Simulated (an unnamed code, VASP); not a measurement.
Two plane-wave programs on SbO4

```
Sb O
1.0
     3.15919    0.00000    0.00000
    -1.57959    2.73594    0.00000
     0.00000    0.00000   10.02738
Sb O
1 4
Direct
  0.00000 0.00000 0.50000
  0.00000 0.00000 0.31594
  0.00000 0.00000 0.68406
  0.33333 0.66667 0.00000
  0.66667 0.33333 0.00000
```

Alike in both runs: functional PBE; k mesh 12 × 12 × 4; occupations gaussian, width 0.1 eV; no spin polarisation.

The unnamed code relaxed the structure, and its values are those at the end. VASP's run is a single point on that final structure, the one shown.

```csv
,VASP,unnamed code
version,VASP 6.6.1,unnamed code
potentials or method,"VASP PAW PBE potentials, release 64 (Sb_d_GW, O)","scalar-relativistic, plane waves, PAW"
plane-wave cutoff (eV),700,420
valence electrons in the cell,39,39
```

```tsv
	VASP	unnamed code	unnamed code less VASP
gap on the k mesh at the Fermi level (eV)	none	none	-
pressure (GPa)	0.1	0.0	-0.09
rms of the force components (eV/Å)	0.055	0.000	-0.0546
```

A gap of «none» marks a metal or a gap that the smearing closes. With one functional, cell and mesh, what is left measures potentials, basis and numerics.

Neither program's run includes spin-orbit coupling.

How long it took:

- unnamed code: 96 s of wall time on 1 thread of an Intel Xeon Platinum 8488C (Sapphire Rapids), started by `dft run input.yaml --threads 1 --pin off --max-ram 2560MiB --backend cpu --events-out ev --progress --plain --runs-dir out`.

Each time is that of a single run on a host shared with other jobs, which can slow it. The unnamed code's time covers its whole relaxation, of 18 steps. The unnamed code was a development build. These times show the scale of the cost.
